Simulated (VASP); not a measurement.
# NaF (P6_3/mmc) in VASP: settings compared, part 2 of 2

VASP 6.6.1. Earlier steps stand in the parts before.

## (5) Single point, PBE

INCAR reads:

```
PREC = Accurate ; ENCUT = 600
EDIFF = 1E-6 ; ISMEAR = 0
SIGMA = 0.01 ; LREAL = False
LASPH = True ; NELM = 120
ALGO = Normal ; ISIF = 2
LWAVE = False ; LCHARG = False
GGA = PE ; NBANDS = 22
GGA_COMPAT = False
```

KPOINTS reads:

```
Automatic mesh
0
Gamma
  6 6 4
```

POSCAR reads:

```
NaF
1.0
    3.8680646492      0.0000000000      0.0000000000
   -1.9340323246      3.3498422497      0.0000000000
    0.0000000000      0.0000000000      4.5513806479
Na F
2 2
Direct
    0.3333333333      0.6666666667     -0.0625000000
    0.6666666667      0.3333333333      0.4375000000
    0.3333333333      0.6666666667      0.4375000000
    0.6666666667      0.3333333333      0.9375000000
```

Potentials or basis: VASP PAW PBE potentials, release 64 (Na_pv, F).

Run with:

```bash
$ cat potpaw_PBE.64/Na_pv/POTCAR potpaw_PBE.64/F/POTCAR > POTCAR
$ mpirun -np 1 vasp_std > vasp.out
```

OUTCAR:

```text
PREC = Accurate
   ENCUT = 600
   EDIFF = 1E-6
   ISMEAR = 0
   LREAL = False
   LASPH = True
   NELM = 120
   ISIF = 2
   GGA = PE

 ion  position               nearest neighbor table
   1  0.333  0.667  0.938-   4 2.23   4 2.23   4 2.23   3 2.28   3 2.28
   2  0.667  0.333  0.438-   3 2.23   3 2.23   3 2.23   4 2.28   4 2.28
   3  0.333  0.667  0.438-   2 2.23   2 2.23   2 2.23   1 2.28   1 2.28
   4  0.667  0.333  0.938-   1 2.23   1 2.23   1 2.23   2 2.28   2 2.28

  LATTYP: Found a hexagonal cell.
 ALAT       =     3.8680646492
 C/A-ratio  =     1.1766557854

  Lattice vectors:

 A1 = (   3.8680646492,   0.0000000000,   0.0000000000)
 A2 = (  -1.9340323246,   3.3498422497,   0.0000000000)
 A3 = (   0.0000000000,   0.0000000000,   4.5513806479)

Analysis of symmetry for initial positions (statically):
=====================================================================
 Subroutine PRICEL returns:
 Original cell was already a primitive cell.

 Routine SETGRP: Setting up the symmetry group for a
 hexagonal supercell.

[... 166 lines left out ...]

  energy without entropy =      -16.96855425  energy(sigma->0) =      -16.96855425

 E-fermi :  -2.7493     XC(G=0):  -8.1538

 val. band max:       -2.7955445513   @ k =   0.0000   0.0000   0.0000
 cond. band min:       2.8837667646   @ k =   0.0000   0.0000   0.0000
 fundamental gap:      5.6793113159
 Fermi energy:        -2.7493373027

 k-point     1 :       0.0000    0.0000    0.0000
  band No.  band energies     occupation
      1     -21.9196      2.00000
      2     -21.8854      2.00000
      3     -21.8391      2.00000
      4     -21.8391      2.00000
      5     -21.7886      2.00000
      6     -21.7886      2.00000
[... 514 lines left out ...]
     21      17.2225      0.00000
     22      17.2225      0.00000

------------------------ aborting loop because EDIFF is reached ----------------------------------------

  FORCE on cell =-STRESS in cart. coord.  units (eV):
  Direction    XX          YY          ZZ          XY          YZ          ZX
  --------------------------------------------------------------------------------------
  -------------------------------------------------------------------------------------
  Total        0.8103850      0.8103850      1.0467648     -0.0000000      0.0000000      0.0000000
  in kB       22.0161165     22.0161165     28.4379611     -0.0000000      0.0000000      0.0000000
  external PRESSURE =      24.1567314 kB  Pullay stress =       0.0000000 kB

 VOLUME and BASIS-vectors are now :
 -----------------------------------------------------------------------------
  energy-cutoff  :      600.00
  volume of cell :       58.97
      direct lattice vectors                 reciprocal lattice vectors
     3.868064649  0.000000000  0.000000000     0.258527220  0.149260760  0.000000000
    -1.934032325  3.349842250  0.000000000     0.000000000  0.298521520  0.000000000
     0.000000000  0.000000000  4.551380648     0.000000000  0.000000000  0.219713550

 POSITION                                       TOTAL-FORCE (eV/Angst)
 -----------------------------------------------------------------------------------
     -0.00000      2.23323      4.26692        -0.000000     -0.000000      0.000000
      1.93403      1.11661      1.99123         0.000000     -0.000000      0.000000
     -0.00000      2.23323      1.99123        -0.000000      0.000000     -0.000000
      1.93403      1.11661      4.26692         0.000000      0.000000     -0.000000
 -----------------------------------------------------------------------------------
    total drift:                               -0.000000      0.000000      0.000000

  FREE ENERGIE OF THE ION-ELECTRON SYSTEM (eV)
  ---------------------------------------------------
  free  energy   TOTEN  =       -16.9685542513 eV

  energy  without entropy=      -16.9685542513  energy(sigma->0) =      -16.96855425
```

OSZICAR:

```text
N       E                     dE             d eps       ncg     rms          rms(c)
DAV:   1     0.344849860725E+03    0.34485E+03   -0.16391E+04   930   0.170E+03
DAV:   2     0.143628387863E+02   -0.33049E+03   -0.31034E+03   984   0.487E+02
DAV:   3    -0.184738520611E+02   -0.32837E+02   -0.32642E+02  1134   0.146E+02
DAV:   4    -0.191741134037E+02   -0.70026E+00   -0.70007E+00   990   0.235E+01
DAV:   5    -0.191873295202E+02   -0.13216E-01   -0.13216E-01  1086   0.310E+00    0.822E+00
DAV:   6    -0.169952244036E+02    0.21921E+01   -0.84295E+00  1344   0.202E+01    0.278E+00
DAV:   7    -0.169550099607E+02    0.40214E-01   -0.88177E-02   968   0.265E+00    0.165E+00
DAV:   8    -0.169628887208E+02   -0.78788E-02   -0.73668E-02   946   0.415E+00    0.257E-01
DAV:   9    -0.169683538950E+02   -0.54652E-02   -0.15325E-02   998   0.881E-01    0.187E-01
DAV:  10    -0.169685214220E+02   -0.16753E-03   -0.33800E-03  1140   0.636E-01    0.245E-02
DAV:  11    -0.169685399155E+02   -0.18494E-04   -0.10838E-04  1062   0.964E-02    0.787E-03
DAV:  12    -0.169685541436E+02   -0.14228E-04   -0.25209E-05   948   0.400E-02    0.393E-03
DAV:  13    -0.169685542513E+02   -0.10763E-06   -0.29712E-06   900   0.245E-02
   1 F= -.16968554E+02 E0= -.16968554E+02  d E =-.209121E-13
```

It took 22 s on 1 thread of Intel Xeon 8259CL, shared host; peak memory 0.19 GiB.

What came out:

* Free energy: -16.9686 eV
* Pressure: 2.4 GPa
* Band gap on the k mesh: 5.68 eV

Caveat: the structure was generated, so it needn't be the stable form of NaF.

## (6) Single point, r2SCAN

POSCAR is that of step 5.

INCAR.step1 reads:

```
PREC = Accurate
ENCUT = 660
ISMEAR = 0
SIGMA = 0.01
LREAL = F
LASPH = T
NELM = 120
NBANDS = 22
GGA = PE
ALGO = Normal
EDIFF = 1E-5
LWAVE = T
LCHARG = F
GGA_COMPAT = F
```

INCAR.step2 reads:

```
PREC = Accurate
ENCUT = 660
EDIFF = 1E-6
ISMEAR = 0
SIGMA = 0.01
LREAL = F
LASPH = T
NELM = 120
ALGO = Normal
ISIF = 2
LWAVE = F
LCHARG = F
METAGGA = R2SCAN
LMIXTAU = T
NBANDS = 22
ISTART = 1
GGA_COMPAT = F
```

KPOINTS is that of step 5.

Potentials or basis: VASP PAW PBE potentials, release 64 (Na_pv, F).

Run with:

```bash
$ cat potpaw_PBE.64/Na_pv/POTCAR potpaw_PBE.64/F/POTCAR > POTCAR
$ cp INCAR.step1 INCAR
$ mpirun -np 1 vasp_std > vasp.out
$ cp INCAR.step2 INCAR
$ mpirun -np 1 vasp_std > vasp.out
```

OUTCAR:

```text
PREC = Accurate
   ENCUT = 660
   EDIFF = 1E-6
   ISMEAR = 0
   LREAL = F
   LASPH = T
   NELM = 120
   ISIF = 2
   METAGGA = R2SCAN
   ISTART = 1

 ion  position               nearest neighbor table
   1  0.333  0.667  0.938-   4 2.23   4 2.23   4 2.23   3 2.28   3 2.28
   2  0.667  0.333  0.438-   3 2.23   3 2.23   3 2.23   4 2.28   4 2.28
   3  0.333  0.667  0.438-   2 2.23   2 2.23   2 2.23   1 2.28   1 2.28
   4  0.667  0.333  0.938-   1 2.23   1 2.23   1 2.23   2 2.28   2 2.28

  LATTYP: Found a hexagonal cell.
 ALAT       =     3.8680646492
 C/A-ratio  =     1.1766557854

  Lattice vectors:

 A1 = (   3.8680646492,   0.0000000000,   0.0000000000)
 A2 = (  -1.9340323246,   3.3498422497,   0.0000000000)
 A3 = (   0.0000000000,   0.0000000000,   4.5513806479)

Analysis of symmetry for initial positions (statically):
=====================================================================
 Subroutine PRICEL returns:
 Original cell was already a primitive cell.

 Routine SETGRP: Setting up the symmetry group for a
 hexagonal supercell.

 Subroutine GETGRP returns: Found 24 space group operations
 (whereof  6 operations were pure point group operations)
 out of a pool of 24 trial point group operations.

The static configuration has the point symmetry C_3v.
 The point group associated with its full space group is D_6h.

Analysis of symmetry for dynamics (positions and initial velocities):
=====================================================================
 Subroutine PRICEL returns:
 Original cell was already a primitive cell.

 Routine SETGRP: Setting up the symmetry group for a
 hexagonal supercell.

 Subroutine GETGRP returns: Found 24 space group operations
 (whereof  6 operations were pure point group operations)
[... 116 lines left out ...]
   EMIN   =  10.00;   EMAX   =-10.00  energy-range for DOS
   EFERMI =   0.00;   METHOD = LEGACY
   ISMEAR =     0;   SIGMA  =   0.01  broadening in eV -4-tet -1-fermi 0-gaus
   EFERMI_NEDOS =   21; number of points for ismear=-14 and -15
   IALGO  =     38    algorithm
   IMIX   =      4    mixing-type and parameters
     AMIX     =   0.40;   BMIX     =  1.00
     AMIX_MAG =   1.60;   BMIX_MAG =  1.00
  volume/ion in A,a.u.               =      14.74        99.49
  Fermi-wavevector in a.u.,A,eV,Ry     =   1.277146  2.413455 22.192477  1.631101
  Thomas-Fermi vector in A             =   2.409762
   LORBIT       =      0    0 simple, 1 ext, 2 COOP (PROOUT), +10 PAW based schemes
   METAGGA = R2SCAN    functional components
   LHFCALC =     F    Hartree Fock is set to
   AEXX    =    0.0000 exact exchange contribution
   IVDW    =     0    specifies the selected vdW correction
   LEPSILON=     F    determine dielectric tensor
   LRPA    =     F    only Hartree local field effects (RPA)
 non-spin polarized calculation
 Gauss-broadening in eV      SIGMA  =   0.01
  energy-cutoff  :      660.00
  volume of cell :       58.97
 maximum number of plane-waves:      2286
   NGX = 17   NGY = 17   NGZ = 19

 number of electron      28.0000013 magnetization

 Free energy of the ion-electron system (eV)
  ---------------------------------------------------
  ext. energy  EPLUGINS =         0.00000000
  ---------------------------------------------------
  free energy    TOTEN  =       -24.95287864 eV

  energy without entropy =      -24.95287864  energy(sigma->0) =      -24.95287864

 E-fermi :  -3.3229     XC(G=0):  -8.7000

 val. band max:       -3.4082899799   @ k =   0.0000   0.0000   0.0000
 cond. band min:       2.9456704440   @ k =   0.0000   0.0000   0.0000
 fundamental gap:      6.3539604240
 Fermi energy:        -3.3228636827

 k-point     1 :       0.0000    0.0000    0.0000
  band No.  band energies     occupation
      1     -23.6585      2.00000
      2     -23.4382      2.00000
      3     -23.0578      2.00000
      4     -23.0134      2.00000
      5     -23.0134      2.00000
      6     -22.9657      2.00000
[... 514 lines left out ...]
     21      17.4661      0.00000
     22      17.4661      0.00000

------------------------ aborting loop because EDIFF is reached ----------------------------------------

  FORCE on cell =-STRESS in cart. coord.  units (eV):
  Direction    XX          YY          ZZ          XY          YZ          ZX
  --------------------------------------------------------------------------------------
  -------------------------------------------------------------------------------------
  Total       -0.2537764     -0.2537764     -0.2827580     -0.0000000     -0.0000000      0.0000000
  in kB       -6.8944651     -6.8944651     -7.6818227     -0.0000000     -0.0000000      0.0000000
  external PRESSURE =      -7.1569176 kB  Pullay stress =       0.0000000 kB

 VOLUME and BASIS-vectors are now :
 -----------------------------------------------------------------------------
  energy-cutoff  :      660.00
  volume of cell :       58.97
      direct lattice vectors                 reciprocal lattice vectors
     3.868064649  0.000000000  0.000000000     0.258527220  0.149260760  0.000000000
    -1.934032325  3.349842250  0.000000000     0.000000000  0.298521520  0.000000000
     0.000000000  0.000000000  4.551380648     0.000000000  0.000000000  0.219713550

 POSITION                                       TOTAL-FORCE (eV/Angst)
 -----------------------------------------------------------------------------------
     -0.00000      2.23323      4.26692        -0.000000      0.000000     -0.000000
      1.93403      1.11661      1.99123         0.000000     -0.000000     -0.000000
     -0.00000      2.23323      1.99123         0.000000     -0.000000     -0.000000
      1.93403      1.11661      4.26692        -0.000000      0.000000      0.000000
 -----------------------------------------------------------------------------------
    total drift:                               -0.000000      0.000000      0.000000

  FREE ENERGIE OF THE ION-ELECTRON SYSTEM (eV)
  ---------------------------------------------------
  free  energy   TOTEN  =       -24.9528786358 eV

  energy  without entropy=      -24.9528786358  energy(sigma->0) =      -24.95287864
```

OUTCAR.step1:

```text
PREC = Accurate
   ENCUT = 660
   ISMEAR = 0
   LREAL = F
[... 750 lines left out ...]
     -0.00000      2.23323      4.26692        -0.000000      0.000000      0.000000
      1.93403      1.11661      1.99123         0.000000     -0.000000      0.000000
     -0.00000      2.23323      1.99123         0.000000     -0.000000      0.000000
      1.93403      1.11661      4.26692        -0.000000     -0.000000     -0.000000
 -----------------------------------------------------------------------------------
    total drift:                               -0.000000      0.000000      0.000000

  FREE ENERGIE OF THE ION-ELECTRON SYSTEM (eV)
  ---------------------------------------------------
  free  energy   TOTEN  =       -16.9719495800 eV

  energy  without entropy=      -16.9719495800  energy(sigma->0) =      -16.97194958
```

OSZICAR.step1:

```text
N       E                     dE             d eps       ncg     rms          rms(c)
DAV:   1     0.353126519502E+03    0.35313E+03   -0.17215E+04   924   0.180E+03
DAV:   2     0.122111645469E+02   -0.34092E+03   -0.32101E+03  1006   0.489E+02
DAV:   3    -0.184958919443E+02   -0.30707E+02   -0.30548E+02  1098   0.143E+02
DAV:   4    -0.191749778952E+02   -0.67909E+00   -0.67888E+00  1014   0.229E+01
DAV:   5    -0.191893279880E+02   -0.14350E-01   -0.14350E-01  1068   0.309E+00    0.821E+00
DAV:   6    -0.169996765018E+02    0.21897E+01   -0.83999E+00  1350   0.202E+01    0.279E+00
DAV:   7    -0.169590148568E+02    0.40662E-01   -0.88635E-02   956   0.267E+00    0.166E+00
DAV:   8    -0.169661850805E+02   -0.71702E-02   -0.74245E-02   946   0.417E+00    0.259E-01
DAV:   9    -0.169717533815E+02   -0.55683E-02   -0.15625E-02  1010   0.895E-01    0.190E-01
DAV:  10    -0.169719154508E+02   -0.16207E-03   -0.34657E-03  1128   0.644E-01    0.246E-02
DAV:  11    -0.169719347561E+02   -0.19305E-04   -0.11111E-04  1068   0.978E-02    0.797E-03
DAV:  12    -0.169719494003E+02   -0.14644E-04   -0.25505E-05   780   0.409E-02    0.384E-03
DAV:  13    -0.169719495800E+02   -0.17971E-06   -0.35644E-06   802   0.282E-02
   1 F= -.16971950E+02 E0= -.16971950E+02  d E =-.308365E-14
```

It took 73 s on 1 thread of Intel Xeon 8259CL, shared host; peak memory 0.21 GiB.

What came out:

```yaml
Free_energy: -24.9529 eV
Pressure: -0.7 GPa
Band_gap_on_the_k_mesh: 6.35 eV
```

Caveat: the structure was generated, so it needn't be the stable form of NaF; the PAW data sets were made with another functional, which shifts forces and pressure a little.

## (7) The runs side by side

| level | potentials or basis | k mesh | cutoff (eV) | gap on the mesh (eV) | pressure (GPa) |
| --- | --- | --- | --- | --- | --- |
| PBEsol | VASP PAW PBE potentials, release 64 (Na_pv, F) | 3 × 3 × 2 | 600 | 5.61 | 0.8 |
| LDA | VASP PAW LDA potentials, release 64 (Na_pv, F) | 6 × 6 × 2 | 600 | 5.37 | -2.6 |
| PBE | VASP PAW PBE potentials, release 64 (Na_pv, F) | 6 × 6 × 4 | 600 | 5.68 | 2.4 |
| r2SCAN | VASP PAW PBE potentials, release 64 (Na_pv, F) | 6 × 6 × 4 | 660 | 6.35 | -0.7 |

Alike in all rows: task single point; no spin polarisation; cell as given; smearing gaussian 0.01 eV.

Caveats: some runs use coarse meshes; the structure was generated, so it needn't be the stable form of NaF; the PAW data sets were made with another functional, which shifts forces and pressure a little (at least some runs).

Absolute energies hang on the potentials; compare differences alone.
